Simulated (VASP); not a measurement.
# In4SbAs3 (P-43m) in VASP: a series of runs

The runs below take In4SbAs3 through single point, relaxation of cell and atoms, with PBE, r2SCAN.

Everything below comes from runs of VASP 6.6.1. Logs are shortened: lines on timing, memory, paths and dates and some standing lists are left out, and cuts for length are marked.

### 1 The cell of the first run

Symmetry: P-43m, No. 215, cubic system. Conventional cell: a = 6.225 Å, b = 6.225 Å, c = 6.225 Å, α = 90.00°, β = 90.00°, γ = 90.00°. As (site symmetry -42m) has 4 In at 2.67 Å within 3.5 Å. In (site symmetry 3m) has 3 As at 2.67 Å and 1 Sb at 2.78 Å within 3.5 Å. Within 3.7 Å of Sb (site symmetry -43m) lie 4 In at 2.78 Å.

### 2 Single point, PBE

Contents of INCAR:

```
SYSTEM = In4SbAs3
PREC     = Accurate       ! precision mode
ENCUT    = 520            ! plane-wave cutoff, eV
EDIFF    = 1E-6           ! SCF threshold, eV
ISMEAR   = -1             ! smearing method
SIGMA    = 0.02           ! smearing width, eV
LREAL    = .FALSE.        ! projectors in reciprocal space
LASPH    = .TRUE.         ! aspherical terms in the spheres
NELM     = 60             ! most SCF steps
ALGO     = Normal         ! electronic algorithm
ISIF     = 2              ! what is computed and relaxed
LWAVE    = .FALSE.        ! write WAVECAR
LCHARG   = .FALSE.        ! write CHGCAR
GGA      = PE             ! functional
NBANDS   = 46             ! bands
```

Contents of KPOINTS:

```
regular mesh
0
G
  4 4 4
  0 0 0
```

Contents of POSCAR:

```
In4SbAs3
1.0
    6.2253987127      0.0000000000      0.0000000000
    0.0000000000      6.2253987127      0.0000000000
    0.0000000000      0.0000000000      6.2253987127
As In Sb
3 4 1
Direct
    0.5000000000      0.0000000000      0.0000000000
    0.0000000000      0.5000000000      0.0000000000
    0.0000000000      0.0000000000      0.5000000000
    0.2418554944      0.7581445056      0.7581445056
    0.7581445056      0.2418554944      0.7581445056
    0.7581445056      0.7581445056      0.2418554944
    0.2418554944      0.2418554944      0.2418554944
    0.5000000000      0.5000000000      0.5000000000
```

Potentials or basis: VASP PAW PBE potentials, release 64 (As, In_d, Sb).

The run is started by

```bash
$ cat potpaw_PBE.64/As/POTCAR potpaw_PBE.64/In_d/POTCAR potpaw_PBE.64/Sb/POTCAR > POTCAR
$ mpirun -np 1 vasp_std > vasp.out
```

OUTCAR:

```text
SYSTEM = In4SbAs3
   PREC = Accurate
   ENCUT = 520
   EDIFF = 1E-6
   ISMEAR = -1
   LREAL = .FALSE.
   LASPH = .TRUE.
   NELM = 60
   ISIF = 2
   GGA = PE

 ion  position               nearest neighbor table
   1  0.500  0.000  0.000-   4 2.67   5 2.67   6 2.67   7 2.67
   2  0.000  0.500  0.000-   4 2.67   5 2.67   6 2.67   7 2.67
   3  0.000  0.000  0.500-   4 2.67   5 2.67   6 2.67   7 2.67
   4  0.242  0.758  0.758-   1 2.67   2 2.67   3 2.67   8 2.78
   5  0.758  0.242  0.758-   1 2.67   2 2.67   3 2.67   8 2.78
   6  0.758  0.758  0.242-   1 2.67   2 2.67   3 2.67   8 2.78
   7  0.242  0.242  0.242-   1 2.67   2 2.67   3 2.67   8 2.78
   8  0.500  0.500  0.500-   4 2.78   5 2.78   6 2.78   7 2.78

  LATTYP: Found a simple cubic cell.
 ALAT       =     6.2253987127

  Lattice vectors:

 A1 = (   6.2253987127,   0.0000000000,   0.0000000000)
 A2 = (   0.0000000000,   6.2253987127,   0.0000000000)
 A3 = (   0.0000000000,   0.0000000000,   6.2253987127)

Analysis of symmetry for initial positions (statically):
=====================================================================
 Subroutine PRICEL returns:
 Original cell was already a primitive cell.

 Routine SETGRP: Setting up the symmetry group for a
 simple cubic supercell.

 Subroutine GETGRP returns: Found 24 space group operations
 (whereof 24 operations were pure point group operations)
 out of a pool of 48 trial point group operations.

The static configuration has the point symmetry T_d .

Analysis of symmetry for dynamics (positions and initial velocities):
=====================================================================
 Subroutine PRICEL returns:
 Original cell was already a primitive cell.

 Routine SETGRP: Setting up the symmetry group for a
 simple cubic supercell.

 Subroutine GETGRP returns: Found 24 space group operations
 (whereof 24 operations were pure point group operations)
 out of a pool of 48 trial point group operations.

The dynamic configuration has the point symmetry T_d .

 Subroutine INISYM returns: Found 24 space group operations
 (whereof 24 operations are pure point group operations),
 and found     1 'primitive' translations

----------------------------------------------------------------------------------------

                                     Primitive cell

  volume of cell :     241.2690

  direct lattice vectors                    reciprocal lattice vectors
     6.225398713  0.000000000  0.000000000     0.160632282  0.000000000  0.000000000
     0.000000000  6.225398713  0.000000000     0.000000000  0.160632282  0.000000000
     0.000000000  0.000000000  6.225398713     0.000000000  0.000000000  0.160632282

  length of vectors
     6.225398713  6.225398713  6.225398713     0.160632282  0.160632282  0.160632282

  position of ions in fractional coordinates (direct lattice)
     0.500000000  0.000000000  0.000000000
     0.000000000  0.500000000  0.000000000
     0.000000000  0.000000000  0.500000000
     0.241855494  0.758144506  0.758144506
     0.758144506  0.241855494  0.758144506
     0.758144506  0.758144506  0.241855494
     0.241855494  0.241855494  0.241855494
     0.500000000  0.500000000  0.500000000

  ion indices of the primitive-cell ions
   primitive index   ion index
                 1           1
                 2           2
                 3           3
                 4           4
                 5           5
                 6           6
                 7           7
                 8           8

----------------------------------------------------------------------------------------

 KPOINTS: regular mesh

Automatic generation of k-mesh.
 Grid dimensions read from file:
 generate k-points for:    4    4    4

 Generating k-lattice:

  Cartesian coordinates                     Fractional coordinates (reciprocal lattice)
     0.040158070  0.000000000  0.000000000     0.250000000  0.000000000  0.000000000
     0.000000000  0.040158070  0.000000000     0.000000000  0.250000000  0.000000000
     0.000000000  0.000000000  0.040158070     0.000000000  0.000000000  0.250000000

  Length of vectors
     0.040158070  0.040158070  0.040158070

  Shift w.r.t. Gamma in fractional coordinates (k-lattice)
     0.000000000  0.000000000  0.000000000

 Subroutine IBZKPT returns following result:
 ===========================================

 Found     10 irreducible k-points:

 Following reciprocal coordinates:
            Coordinates               Weight
  0.000000  0.000000  0.000000      1.000000
  0.250000  0.000000  0.000000      6.000000
  0.500000  0.000000  0.000000      3.000000
  0.250000  0.250000  0.000000     12.000000
  0.500000  0.250000  0.000000     12.000000
  0.500000  0.500000  0.000000      3.000000
  0.250000  0.250000  0.250000      8.000000
  0.500000  0.250000  0.250000     12.000000
  0.500000  0.500000  0.250000      6.000000
  0.500000  0.500000  0.500000      1.000000
   k-points           NKPTS =     10   k-points in BZ     NKDIM =     10   number of bands    NBANDS=     46
   number of dos      NEDOS =    301   number of ions     NIONS =      8
   total plane-waves  NPLWV = 110592
   dimension x,y,z NGX =    48 NGY =   48 NGZ =   48
   dimension x,y,z NGXF=    96 NGYF=   96 NGZF=   96
   ions per type =               3   4   1
   NGX,Y,Z   is equivalent  to a cutoff of  12.82, 12.82, 12.82 a.u.
   NGXF,Y,Z  is equivalent  to a cutoff of  25.64, 25.64, 25.64 a.u.
 SYSTEM =  In4SbAs3
   PREC   = accura    normal or accurate (medium, high low for compatibility)
   ISTART =      0    job   : 0-new  1-cont  2-samecut
   ICHARG =      2    charge: 1-file 2-atom 10-const
   ISPIN  =      1    spin polarized calculation?
   LNONCOLLINEAR =      F non collinear calculations
   LSORBIT =      F    spin-orbit coupling
   LASPH  =      T    aspherical Exc in radial PAW
   ENCUT  =  520.0 eV  38.22 Ry    6.18 a.u.  11.58 11.58 11.58*2*pi/ulx,y,z
   NELM   =     60;   NELMIN=  2; NELMDL= -5     # of ELM steps
   EDIFF  = 0.1E-05   stopping-criterion for ELM
   LREAL  =      F    real-space projection
   EDIFFG = 0.1E-04   stopping-criterion for IOM
   NSW    =      0    number of steps for IOM
   IBRION =     -1    ionic relax: 0-MD 1-quasi-New 2-CG
   NFREE  =      0    steps in history (QN), initial steepest desc. (CG)
   ISIF   =      2    stress and relaxation
   ISYM   =      2    0-nonsym 1-usesym 2-fastsym
   POTIM  = 0.5000    time-step for ionic-motion
   TEBEG  =    0.0;   TEEND  =   0.0 temperature during run
   PSTRESS=    0.0 pullay stress
   NELECT =      72.0000    total number of electrons
   NUPDOWN=      -1.0000    fix difference up-down
   EMIN   =  10.00;   EMAX   =-10.00  energy-range for DOS
   EFERMI =   0.00;   METHOD = LEGACY
   ISMEAR =    -1;   SIGMA  =   0.02  broadening in eV -4-tet -1-fermi 0-gaus
   EFERMI_NEDOS =   21; number of points for ismear=-14 and -15
   IALGO  =     38    algorithm
   IMIX   =      4    mixing-type and parameters
     AMIX     =   0.40;   BMIX     =  1.00
     AMIX_MAG =   1.60;   BMIX_MAG =  1.00
  volume/ion in A,a.u.               =      30.16       203.52
  Fermi-wavevector in a.u.,A,eV,Ry     =   1.094003  2.067366 16.284030  1.196842
  Thomas-Fermi vector in A             =   2.230299
   LORBIT       =      0    0 simple, 1 ext, 2 COOP (PROOUT), +10 PAW based schemes
   GGA     = PE    functional components
   LHFCALC =     F    Hartree Fock is set to
   AEXX    =    0.0000 exact exchange contribution
   IVDW    =     0    specifies the selected vdW correction
   LEPSILON=     F    determine dielectric tensor
   LRPA    =     F    only Hartree local field effects (RPA)
 non-spin polarized calculation
  energy-cutoff  :      520.00
  volume of cell :      241.27
 maximum number of plane-waves:      6530
 NGX is ok and might be reduce to    48
   NGX = 23   NGY = 23   NGZ = 23

 number of electron      71.9999987 magnetization

 Free energy of the ion-electron system (eV)
  ---------------------------------------------------
  ext. energy  EPLUGINS =         0.00000000
  ---------------------------------------------------
  free energy    TOTEN  =       -29.91044713 eV

  energy without entropy =      -29.90925327  energy(sigma->0) =      -29.90985020

 E-fermi :   4.4027     XC(G=0):  -8.8443

 val. band max:        4.3888078787   @ k =   0.0000   0.0000   0.0000
 cond. band min:       4.9307401340   @ k =   0.5000   0.5000   0.5000
 fundamental gap:      0.5419322553
 Fermi energy:         4.4026723116

 k-point     1 :       0.0000    0.0000    0.0000
  band No.  band energies     occupation
      1     -10.1746      2.00000
      2     -10.1746      2.00000
      3     -10.1534      2.00000
      4     -10.0343      2.00000
      5     -10.0343      2.00000
      6     -10.0343      2.00000
[... 38 lines left out ...]
     45       8.0088      0.00000
     46       8.0088      0.00000

 k-point     2 :       0.2500    0.0000    0.0000
  band No.  band energies     occupation
      1     -10.1673      2.00000
      2     -10.1607      2.00000
      3     -10.1418      2.00000
      4     -10.0547      2.00000
      5     -10.0260      2.00000
      6     -10.0260      2.00000
[... 38 lines left out ...]
     45       8.7396      0.00000
     46       8.7396      0.00000

 k-point     3 :       0.5000    0.0000    0.0000
  band No.  band energies     occupation
      1     -10.1591      2.00000
      2     -10.1427      2.00000
      3     -10.1199      2.00000
      4     -10.0872      2.00000
      5     -10.0107      2.00000
      6     -10.0107      2.00000
[... 332 lines left out ...]
     45       9.0301      0.00000
     46       9.0425      0.00000

 k-point    10 :       0.5000    0.5000    0.5000
  band No.  band energies     occupation
      1     -10.1297      2.00000
      2     -10.1297      2.00000
      3     -10.1297      2.00000
      4     -10.0925      2.00000
      5     -10.0172      2.00000
      6     -10.0172      2.00000
[... 38 lines left out ...]
     45       8.7432      0.00000
     46       8.7434      0.00000

------------------------ aborting loop because EDIFF is reached ----------------------------------------

  FORCE on cell =-STRESS in cart. coord.  units (eV):
  Direction    XX          YY          ZZ          XY          YZ          ZX
  --------------------------------------------------------------------------------------
  -------------------------------------------------------------------------------------
  Total        2.7532311      2.7532311      2.7532311      0.0000000     -0.0000000      0.0000000
  in kB       18.2831801     18.2831801     18.2831801      0.0000000     -0.0000000      0.0000000
  external PRESSURE =      18.2831801 kB  Pullay stress =       0.0000000 kB

 VOLUME and BASIS-vectors are now :
 -----------------------------------------------------------------------------
  energy-cutoff  :      520.00
  volume of cell :      241.27
      direct lattice vectors                 reciprocal lattice vectors
     6.225398713  0.000000000  0.000000000     0.160632282  0.000000000  0.000000000
     0.000000000  6.225398713  0.000000000     0.000000000  0.160632282  0.000000000
     0.000000000  0.000000000  6.225398713     0.000000000  0.000000000  0.160632282

 POSITION                                       TOTAL-FORCE (eV/Angst)
 -----------------------------------------------------------------------------------
      3.11270      0.00000      0.00000         0.000000      0.000000     -0.000000
      0.00000      3.11270      0.00000         0.000000     -0.000000     -0.000000
      0.00000      0.00000      3.11270         0.000000      0.000000     -0.000000
      1.50565      4.71975      4.71975        -0.000509      0.000509      0.000509
      4.71975      1.50565      4.71975         0.000509     -0.000509      0.000509
      4.71975      4.71975      1.50565         0.000509      0.000509     -0.000509
      1.50565      1.50565      1.50565        -0.000509     -0.000509     -0.000509
      3.11270      3.11270      3.11270         0.000000      0.000000      0.000000
 -----------------------------------------------------------------------------------
    total drift:                               -0.000000     -0.000000     -0.000000

  FREE ENERGIE OF THE ION-ELECTRON SYSTEM (eV)
  ---------------------------------------------------
  free  energy   TOTEN  =       -29.9104471318 eV

  energy  without entropy=      -29.9092532702  energy(sigma->0) =      -29.90985020
```

It took 71 s on 1 thread of Intel Xeon 6975P-C (Granite Rapids), shared host; peak memory 0.37 GiB.

What came out:

```yaml
Free_energy: -29.9104 eV
Pressure: 1.8 GPa
Band_gap_on_the_k_mesh: zero (filled and empty bands touch)
```

Caveat: spin-orbit coupling is left out, which moves the levels of the heavy elements.

### 3 Single point, PBE

This run uses another cell than the first one, of 31.27 Å³/atom, 1.037 times its volume.

Contents of INCAR:

```
SYSTEM = In4SbAs3
PREC     = Accurate       ! precision mode
ENCUT    = 520            ! plane-wave cutoff, eV
EDIFF    = 1E-7           ! SCF threshold, eV
ISMEAR   = -1             ! smearing method
SIGMA    = 0.02           ! smearing width, eV
LREAL    = .False.        ! projectors in reciprocal space
LASPH    = .True.         ! aspherical terms in the spheres
NELM     = 60             ! most SCF steps
ALGO     = Normal         ! electronic algorithm
ISIF     = 2              ! what is computed and relaxed
LWAVE    = .False.        ! write WAVECAR
LCHARG   = .False.        ! write CHGCAR
GGA      = PE             ! functional
NBANDS   = 46             ! bands
```

Contents of KPOINTS:

```
regular mesh
0
Gamma
  4 4 4
  0 0 0
```

Contents of POSCAR:

```
In4SbAs3
1.0
    6.3006504318      0.0000000000      0.0000000000
    0.0000000000      6.3006504318      0.0000000000
    0.0000000000      0.0000000000      6.3006504318
As In Sb
3 4 1
Direct
    0.5000000000      0.0000000000      0.0000000000
    0.0000000000      0.5000000000      0.0000000000
    0.0000000000      0.0000000000      0.5000000000
    0.2419632779      0.7580367221      0.7580367221
    0.7580367221      0.2419632779      0.7580367221
    0.7580367221      0.7580367221      0.2419632779
    0.2419632779      0.2419632779      0.2419632779
    0.5000000000      0.5000000000      0.5000000000
```

Potentials or basis: VASP PAW PBE potentials, release 64 (As, In_d, Sb).

The run is started by

```bash
$ cat potpaw_PBE.64/As/POTCAR potpaw_PBE.64/In_d/POTCAR potpaw_PBE.64/Sb/POTCAR > POTCAR
$ mpirun -np 1 vasp_std > vasp.out
```

Run time: 76 s. Hardware: 1 thread of Intel Xeon 6975P-C (Granite Rapids), shared host; peak memory 0.38 GiB.

It converged, with:

| Property | Result |
| --- | --- |
| Free energy | -29.9623 eV |
| Pressure | 0.1 GPa |
| Largest force | 0.006 eV/Å |
| Band gap on the k mesh | zero (filled and empty bands touch) |

Forces on the atoms (eV/Å):
```
As   0.000  0.000  0.000
As   0.000  0.000  0.000
As   0.000  0.000  0.000
In   0.003 -0.003 -0.003
In  -0.003  0.003 -0.003
In  -0.003 -0.003  0.003
In   0.003  0.003  0.003
Sb   0.000  0.000  0.000
```

Levels at points of the mesh, in eV from the Fermi level:
```tsv
k point	band 34	band 35	band 36	band 37	band 38	band 39
(0.00, 0.00, 0.00)	-0.70	-0.01	-0.01	-0.01	1.53	1.62
(0.50, 0.00, 0.00)	-1.48	-1.14	-1.14	1.94	2.07	2.29
(0.50, 0.50, 0.00)	-1.06	-0.80	-0.80	2.03	2.03	2.26
(0.50, 0.50, 0.50)	-0.66	-0.66	-0.66	0.47	0.47	0.47
```

Caveat: spin-orbit coupling is left out, which moves the levels of the heavy elements.

### 4 Single point, r2SCAN

Contents of POSCAR:

```
In4SbAs3
1.0
    6.2253987127      0.0000000000      0.0000000000
    0.0000000000      6.2253987127      0.0000000000
    0.0000000000      0.0000000000      6.2253987127
As In Sb
3 4 1
Direct
    0.5000000000      0.0000000000      0.0000000000
    0.0000000000      0.5000000000      0.0000000000
    0.0000000000      0.0000000000      0.5000000000
    0.2418554944      0.7581445056      0.7581445056
    0.7581445056      0.2418554944      0.7581445056
    0.7581445056      0.7581445056      0.2418554944
    0.2418554944      0.2418554944      0.2418554944
    0.5000000000      0.5000000000      0.5000000000
```

Contents of INCAR.step1:

```
ALGO     = Normal         # electronic algorithm
EDIFF    = 1E-4           # SCF threshold, eV
ENCUT    = 520            # plane-wave cutoff, eV
GGA      = PE             # functional
ISMEAR   = -1             # smearing method
LASPH    = T              # aspherical terms in the spheres
LCHARG   = F              # write CHGCAR
LREAL    = F              # projectors in reciprocal space
LWAVE    = T              # write WAVECAR
NBANDS   = 46             # bands
NELM     = 100            # most SCF steps
PREC     = Accurate       # precision mode
SIGMA    = 0.02           # smearing width, eV
```

Contents of INCAR.step2:

```
ALGO     = Normal         # electronic algorithm
EDIFF    = 1E-7           # SCF threshold, eV
ENCUT    = 520            # plane-wave cutoff, eV
ISIF     = 2              # what is computed and relaxed
ISMEAR   = -1             # smearing method
ISTART   = 1            
LASPH    = T              # aspherical terms in the spheres
LCHARG   = F              # write CHGCAR
LMIXTAU  = T            
LREAL    = F              # projectors in reciprocal space
LWAVE    = F              # write WAVECAR
METAGGA  = R2SCAN         # meta-GGA
NBANDS   = 46             # bands
NELM     = 100            # most SCF steps
PREC     = Accurate       # precision mode
SIGMA    = 0.02           # smearing width, eV
```

Contents of KPOINTS:

```
k-points
0
Gamma
  4 4 4
```

The run is started by

```bash
$ cat potpaw_PBE.64/As/POTCAR potpaw_PBE.64/In_d/POTCAR potpaw_PBE.64/Sb/POTCAR > POTCAR
$ cp INCAR.step1 INCAR
$ mpirun -np 1 vasp_std > vasp.out
$ cp INCAR.step2 INCAR
$ mpirun -np 1 vasp_std > vasp.out
```

It took 4.8 min on 1 thread of Intel Xeon 6975P-C (Granite Rapids), shared host; peak memory 0.42 GiB.

It converged, with:

| Item | Value |
| --- | --- |
| Free energy | -162.7772 eV |
| Pressure | 0.0 GPa |
| Largest force | 0.006 eV/Å |
| Band gap on the k mesh | zero (filled and empty bands touch) |

Forces on the atoms (eV/Å):
```
As   0.000  0.000  0.000
As   0.000  0.000  0.000
As   0.000  0.000  0.000
In  -0.003  0.003  0.003
In   0.003 -0.003  0.003
In   0.003  0.003 -0.003
In  -0.003 -0.003 -0.003
Sb   0.000  0.000  0.000
```

Levels at points of the mesh, in eV from the Fermi level:
```csv
k point,band 34,band 35,band 36,band 37,band 38,band 39
"(0.00, 0.00, 0.00)",-0.14,-0.01,-0.01,-0.01,1.79,1.82
"(0.50, 0.00, 0.00)",-1.62,-1.24,-1.24,2.23,2.32,2.70
"(0.50, 0.50, 0.00)",-1.16,-0.87,-0.87,2.44,2.44,2.69
"(0.50, 0.50, 0.50)",-0.71,-0.71,-0.71,0.85,0.85,0.85
```

Caveat: the PAW data sets were made with another functional, which shifts forces and pressure a little; spin-orbit coupling is left out, which moves the levels of the heavy elements.

[end of part 1 of 2]
